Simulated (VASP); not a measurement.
Runs of VASP 6.6.1 on Si. The structure is that of space group Fd-3m (No. 227), or close to it. The cells are those of the table. 

| cell | gap on the mesh (eV) | pressure (GPa) |
| --- | --- | --- |
| a = 3.898, b = 3.898, c = 3.840 Å, angles 60.5, 60.5, 59.0°, 2 atoms | 0.39 | -4.0 |
| a = 3.783, b = 3.783, c = 3.725 Å, angles 60.5, 60.5, 59.0°, 2 atoms | 0.21 | 4.8 |
| a = 3.821, b = 3.821, c = 3.840 Å, angles 59.8, 59.8, 60.3°, 2 atoms | (a) | -0.5 |
| a = 3.879, b = 3.879, c = 3.840 Å, angles 60.3, 60.3, 59.3°, 2 atoms | (b) | (c) |

Alike in all rows: task electric field gradients; level LDA; potentials or basis VASP PAW LDA potentials, release 64 (Si); no spin polarisation; k mesh 11 × 11 × 11; cutoff (eV) 400; smearing fermi-dirac 0.08 eV.

Question: Estimate the missing entries.

Answer: (a) 0.37; (b) 0.42; (c) -3.2.

Caveats: the cell stands under tension (at least some runs); the cell stands under pressure (at least some runs).

A k mesh can miss the band edges.

Cost: 4 timed runs behind this (inputs of 2 atoms) took 33 to 73 s of wall time each, on one MPI rank of Intel Xeon (Emerald Rapids) or Intel Xeon 8481C. Launch command: `mpirun -np 1 vasp_std > vasp.out`. The hosts were shared, so the times are rough.
